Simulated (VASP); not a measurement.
# CaAl2B2 (I4/mmm) in VASP: single point with r2SCAN

Aim: the single point of CaAl2B2 with r2SCAN.

All numbers are computed with VASP 6.6.1; they aren't measurements. Logs are shortened: lines on timing, memory, paths and dates and some standing lists are left out, and cuts for length are marked.

**1. The cell of the first run**

The structure is tetragonal, space group I4/mmm (No. 139). The conventional cell has a = 3.905 Å, b = 3.905 Å, c = 10.055 Å, α = 90.00°, β = 90.00°, γ = 90.00°. B (site symmetry 4mm) has 1 B at 2.26 Å and 4 Al at 2.39 Å and 4 Ca at 2.98 Å within 3.0 Å. Within 4.0 Å of Ca (site symmetry 4/mmm) lie 10 B at 2.98 to 3.90 Å and 8 Al at 3.18 Å and 4 Ca at 3.91 Å. Within 3.2 Å of Al (site symmetry -4m2) lie 4 B at 2.39 Å and 4 Al at 2.76 Å and 4 Ca at 3.18 Å.

**2. Single point, r2SCAN**

POSCAR

```
CaAl2B2
1.0
    0.0000000000      3.9050410000      0.0000001942
    3.9050410000      0.0000000000      0.0000001942
    1.9525207500      1.9525207500     -5.0273528058
B Ca Al
2 1 2
Direct
    0.3876700000      0.3876700000      0.2246600000
    0.6123300000      0.6123300000      0.7753400000
    0.0000000000      0.0000000000      0.0000000000
    0.7500000000      0.2500000000      0.5000000000
    0.2500000000      0.7500000000      0.5000000000
```

INCAR.step1

```
SYSTEM = CaAl2B2
ALGO = Normal
EDIFF = 1E-5
ENCUT = 550
GGA = PE
GGA_COMPAT = .False.
ISMEAR = 0
LASPH = .True.
LCHARG = .False.
LREAL = .False.
LWAVE = .True.
NBANDS = 19
NELM = 120
PREC = Accurate
SIGMA = 0.0172
```

INCAR.step2

```
SYSTEM = CaAl2B2
ALGO = Normal
EDIFF = 1E-6
ENCUT = 550
GGA_COMPAT = .False.
ISIF = 2
ISMEAR = 0
ISTART = 1
LASPH = .True.
LCHARG = .False.
LMIXTAU = .True.
LREAL = .False.
LWAVE = .False.
METAGGA = R2SCAN
NBANDS = 19
NELM = 120
PREC = Accurate
SIGMA = 0.0172
```

KPOINTS

```
k-points
0
Gamma
  6 6 6
  0 0 0
```

Potentials or basis: VASP PAW PBE potentials, release 64 (B, Ca_sv, Al).

The run is started by

```
$ cat potpaw_PBE.64/B/POTCAR potpaw_PBE.64/Ca_sv/POTCAR potpaw_PBE.64/Al/POTCAR > POTCAR
$ cp INCAR.step1 INCAR
$ mpirun -np 1 vasp_std > vasp.out
$ cp INCAR.step2 INCAR
$ mpirun -np 1 vasp_std > vasp.out
```

OUTCAR:

```text
SYSTEM = CaAl2B2
   EDIFF = 1E-6
   ENCUT = 550
   ISIF = 2
   ISMEAR = 0
   ISTART = 1
   LASPH = .True.
   LREAL = .False.
   METAGGA = R2SCAN
   NELM = 120
   PREC = Accurate

 ion  position               nearest neighbor table
   1  0.388  0.388  0.225-   4 2.39   5 2.39   5 2.39   4 2.39
   2  0.612  0.612  0.775-   4 2.39   5 2.39   5 2.39   4 2.39
   3  0.000  0.000  0.000-   4 3.18   5 3.18   4 3.18   5 3.18   4 3.18   5 3.18   4 3.18   5 3.18

   4  0.750  0.250  0.500-   1 2.39   2 2.39   1 2.39   2 2.39   5 2.76   5 2.76   5 2.76   5 2.76
                             3 3.18   3 3.18   3 3.18   3 3.18
   5  0.250  0.750  0.500-   1 2.39   2 2.39   1 2.39   2 2.39   4 2.76   4 2.76   4 2.76   4 2.76
                             3 3.18   3 3.18   3 3.18   3 3.18

  LATTYP: Found a body centered tetragonal cell.
 ALAT       =     3.9050410000
 C/A-ratio  =     2.5748016474

  Lattice vectors:

 A1 = (  -1.9525207500,   1.9525202500,   5.0273530000)
 A2 = (   1.9525202500,  -1.9525207500,   5.0273530000)
 A3 = (   1.9525207500,   1.9525207500,  -5.0273528058)

Analysis of symmetry for initial positions (statically):
=====================================================================
 Subroutine PRICEL returns:
 Original cell was already a primitive cell.

 Routine SETGRP: Setting up the symmetry group for a
 body centered tetragonal supercell.

 Subroutine GETGRP returns: Found 16 space group operations
 (whereof 16 operations were pure point group operations)
 out of a pool of 16 trial point group operations.

The static configuration has the point symmetry D_4h.

Analysis of symmetry for dynamics (positions and initial velocities):
=====================================================================
 Subroutine PRICEL returns:
 Original cell was already a primitive cell.

 Routine SETGRP: Setting up the symmetry group for a
 body centered tetragonal supercell.

 Subroutine GETGRP returns: Found 16 space group operations
 (whereof 16 operations were pure point group operations)
 out of a pool of 16 trial point group operations.

The dynamic configuration has the point symmetry D_4h.

 Subroutine INISYM returns: Found 16 space group operations
 (whereof 16 operations are pure point group operations),
 and found     1 'primitive' translations

----------------------------------------------------------------------------------------

                                     Primitive cell

  volume of cell :      76.6638

  direct lattice vectors                    reciprocal lattice vectors
     0.000000000  3.905041000  0.000000194    -0.000000005  0.256079253  0.099455929
     3.905041000  0.000000000  0.000000194     0.256079253 -0.000000005  0.099455929
     1.952520750  1.952520750 -5.027352806     0.000000010  0.000000010 -0.198911833

  length of vectors
     3.905041000  3.905041000  5.735760699     0.274714516  0.274714516  0.198911833

  position of ions in fractional coordinates (direct lattice)
     0.387670000  0.387670000  0.224660000
     0.612330000  0.612330000  0.775340000
     0.000000000  0.000000000  0.000000000
     0.750000000  0.250000000  0.500000000
     0.250000000  0.750000000  0.500000000

  ion indices of the primitive-cell ions
   primitive index   ion index
                 1           1
                 2           2
                 3           3
                 4           4
                 5           5

----------------------------------------------------------------------------------------

 KPOINTS: k-points

Automatic generation of k-mesh.
 Grid dimensions read from file:
 generate k-points for:    6    6    6

 Generating k-lattice:

  Cartesian coordinates                     Fractional coordinates (reciprocal lattice)
    -0.000000001  0.042679875  0.016575988     0.166666667  0.000000000 -0.000000000
     0.042679875 -0.000000001  0.016575988     0.000000000  0.166666667 -0.000000000
     0.000000002  0.000000002 -0.033151972     0.000000000  0.000000000  0.166666667

  Length of vectors
     0.045785753  0.045785753  0.033151972

  Shift w.r.t. Gamma in fractional coordinates (k-lattice)
     0.000000000  0.000000000  0.000000000

 Subroutine IBZKPT returns following result:
 ===========================================

 Found     30 irreducible k-points:

 Following reciprocal coordinates:
            Coordinates               Weight
  0.000000  0.000000  0.000000      1.000000
  0.166667  0.000000 -0.000000      8.000000
  0.333333  0.000000 -0.000000      8.000000
  0.500000 -0.000000  0.000000      4.000000
  0.166667  0.166667 -0.000000      8.000000
  0.333333  0.166667  0.000000     16.000000
[... 16 lines left out ...]
 -0.333333 -0.333333  0.166667      4.000000
 -0.166667 -0.333333  0.166667     16.000000
 [... further k-points ...]
   k-points           NKPTS =     30   k-points in BZ     NKDIM =     30   number of bands    NBANDS=     19
   number of dos      NEDOS =    301   number of ions     NIONS =      5
   total plane-waves  NPLWV =  43200
   dimension x,y,z NGX =    30 NGY =   30 NGZ =   48
   dimension x,y,z NGXF=    60 NGYF=   60 NGZF=   96
   ions per type =               2   1   2
   NGX,Y,Z   is equivalent  to a cutoff of  12.77, 12.77, 13.91 a.u.
   NGXF,Y,Z  is equivalent  to a cutoff of  25.54, 25.54, 27.82 a.u.
 SYSTEM =  CaAl2B2
   PREC   = accura    normal or accurate (medium, high low for compatibility)
   ISTART =      1    job   : 0-new  1-cont  2-samecut
   ICHARG =      0    charge: 1-file 2-atom 10-const
   ISPIN  =      1    spin polarized calculation?
   LNONCOLLINEAR =      F non collinear calculations
   LSORBIT =      F    spin-orbit coupling
   LASPH  =      T    aspherical Exc in radial PAW
   ENCUT  =  550.0 eV  40.42 Ry    6.36 a.u.   7.47  7.47 10.97*2*pi/ulx,y,z
   NELM   =    120;   NELMIN=  2; NELMDL=  0     # of ELM steps
   EDIFF  = 0.1E-05   stopping-criterion for ELM
   LREAL  =      F    real-space projection
   EDIFFG = 0.1E-04   stopping-criterion for IOM
   NSW    =      0    number of steps for IOM
   IBRION =     -1    ionic relax: 0-MD 1-quasi-New 2-CG
   NFREE  =      0    steps in history (QN), initial steepest desc. (CG)
   ISIF   =      2    stress and relaxation
   ISYM   =      2    0-nonsym 1-usesym 2-fastsym
   POTIM  = 0.5000    time-step for ionic-motion
   TEBEG  =    0.0;   TEEND  =   0.0 temperature during run
   PSTRESS=    0.0 pullay stress
   NELECT =      22.0000    total number of electrons
   NUPDOWN=      -1.0000    fix difference up-down
   EMIN   =  10.00;   EMAX   =-10.00  energy-range for DOS
   EFERMI =   0.00;   METHOD = LEGACY
   ISMEAR =     0;   SIGMA  =   0.02  broadening in eV -4-tet -1-fermi 0-gaus
   EFERMI_NEDOS =   21; number of points for ismear=-14 and -15
   IALGO  =     38    algorithm
   IMIX   =      4    mixing-type and parameters
     AMIX     =   0.40;   BMIX     =  1.00
     AMIX_MAG =   1.60;   BMIX_MAG =  1.00
  volume/ion in A,a.u.               =      15.33       103.47
  Fermi-wavevector in a.u.,A,eV,Ry     =   1.079822  2.040568 15.864607  1.166016
  Thomas-Fermi vector in A             =   2.215797
   LORBIT       =      0    0 simple, 1 ext, 2 COOP (PROOUT), +10 PAW based schemes
   METAGGA = R2SCAN    functional components
   LHFCALC =     F    Hartree Fock is set to
   AEXX    =    0.0000 exact exchange contribution
   IVDW    =     0    specifies the selected vdW correction
   LEPSILON=     F    determine dielectric tensor
   LRPA    =     F    only Hartree local field effects (RPA)
 non-spin polarized calculation
 Gauss-broadening in eV      SIGMA  =   0.02
  energy-cutoff  :      550.00
  volume of cell :       76.66
 maximum number of plane-waves:      2283
 NGX is ok and might be reduce to    30

 number of electron      22.0000002 magnetization

 Free energy of the ion-electron system (eV)
  ---------------------------------------------------
  ext. energy  EPLUGINS =         0.00000000
  ---------------------------------------------------
  free energy    TOTEN  =       -35.43522986 eV

  energy without entropy =      -35.43456039  energy(sigma->0) =      -35.43489512

 E-fermi :   5.9589     XC(G=0): -10.7012

 val. band max:        5.9577192415   @ k =  -0.3333   0.0000   0.1667
 cond. band min:       5.9707656941   @ k =   0.5000   0.3333   0.1667
 fundamental gap:      0.0130464526
 Fermi energy:         5.9588928549

 k-point     1 :       0.0000    0.0000    0.0000
  band No.  band energies     occupation
      1     -36.6829      2.00000
      2     -16.9756      2.00000
      3     -16.7778      2.00000
      4     -16.7778      2.00000
      5      -5.6309      2.00000
      6      -0.5840      2.00000
[... 11 lines left out ...]
     18      11.2970      0.00000
     19      11.2970      0.00000

 k-point     2 :       0.1667    0.0000   -0.0000
  band No.  band energies     occupation
      1     -36.6816      2.00000
      2     -16.9732      2.00000
      3     -16.8029      2.00000
      4     -16.7751      2.00000
      5      -5.3324      2.00000
      6      -0.9462      2.00000
[... 11 lines left out ...]
     18      11.0170      0.00000
     19      11.6535      0.00000

 k-point     3 :       0.3333    0.0000   -0.0000
  band No.  band energies     occupation
      1     -36.6789      2.00000
      2     -16.9683      2.00000
      3     -16.8525      2.00000
      4     -16.7697      2.00000
      5      -4.4829      2.00000
      6      -1.8051      2.00000
[... 11 lines left out ...]
     18      10.9546      0.00000
     19      11.5016      0.00000

 k-point     4 :       0.5000   -0.0000    0.0000
  band No.  band energies     occupation
      1     -36.6776      2.00000
      2     -16.9659      2.00000
      3     -16.8770      2.00000
      4     -16.7671      2.00000
      5      -3.4018      2.00000
      6      -2.9723      2.00000
[... 407 lines left out ...]
     18      11.1790      0.00000
     19      11.8754      0.00000

 k-point    23 :      -0.3333   -0.3333    0.1667
  band No.  band energies     occupation
      1     -36.6750      2.00000
      2     -16.9602      2.00000
      3     -16.8408      2.00000
      4     -16.8388      2.00000
      5      -3.0147      2.00000
      6      -2.3607      2.00000
[... 11 lines left out ...]
     18      11.6587      0.00000
     19      11.6755      0.00000

 k-point    24 :      -0.1667   -0.3333    0.1667
  band No.  band energies     occupation
      1     -36.6776      2.00000
      2     -16.9682      2.00000
      3     -16.8484      2.00000
      4     -16.7934      2.00000
      5      -3.7925      2.00000
      6      -2.4503      2.00000
[... 11 lines left out ...]
     18      10.9069      0.00000
     19      12.0457      0.00000

 [... further k-points ...]
[... 5 lines left out ...]
  --------------------------------------------------------------------------------------
  -------------------------------------------------------------------------------------
  Total       -4.4664797     -4.4664797     -7.8616144     -0.0000000      0.0000002      0.0000002
  in kB      -93.3437774    -93.3437774   -164.2977991     -0.0000000      0.0000035      0.0000035
  external PRESSURE =    -116.9951179 kB  Pullay stress =       0.0000000 kB

 VOLUME and BASIS-vectors are now :
 -----------------------------------------------------------------------------
  energy-cutoff  :      550.00
  volume of cell :       76.66
      direct lattice vectors                 reciprocal lattice vectors
     0.000000000  3.905041000  0.000000194    -0.000000005  0.256079253  0.099455929
     3.905041000  0.000000000  0.000000194     0.256079253 -0.000000005  0.099455929
     1.952520750  1.952520750 -5.027352806     0.000000010  0.000000010 -0.198911833

 POSITION                                       TOTAL-FORCE (eV/Angst)
 -----------------------------------------------------------------------------------
      1.95252      1.95252     -1.12944         0.000000      0.000000     -0.055219
      3.90504      3.90504     -3.89791        -0.000000     -0.000000      0.055219
      0.00000      0.00000      0.00000         0.000000     -0.000000     -0.000000
      1.95252      3.90504     -2.51368        -0.000000     -0.000000      0.000000
      3.90504      1.95252     -2.51368         0.000000      0.000000     -0.000000
 -----------------------------------------------------------------------------------
    total drift:                                0.000000     -0.000000     -0.000000

  FREE ENERGIE OF THE ION-ELECTRON SYSTEM (eV)
  ---------------------------------------------------
  free  energy   TOTEN  =       -35.4352298593 eV

  energy  without entropy=      -35.4345603867  energy(sigma->0) =      -35.43489512
```

It took 5 min on 1 thread of Intel Xeon (Emerald Rapids), shared host; peak memory 0.24 GiB.

What came out:

```yaml
Free_energy: -35.4352 eV
Pressure: -11.7 GPa
Largest_force: 0.055 eV/Å
Band_gap_on_the_k_mesh: zero (bands 11 and 12 overlap by 0.91 eV)
```

Forces on the atoms (eV/Å):
```
B    0.000  0.000 -0.055
B    0.000  0.000  0.055
Ca   0.000  0.000  0.000
Al   0.000  0.000  0.000
Al   0.000  0.000  0.000
```

Stress tensor (GPa, compression positive):
```
 -9.33   0.00   0.00
  0.00  -9.33   0.00
  0.00   0.00 -16.43
```

Caveat: the stress differs along the axes, from -16 to -9 GPa; the PAW data sets were made with another functional, which shifts forces and pressure a little.
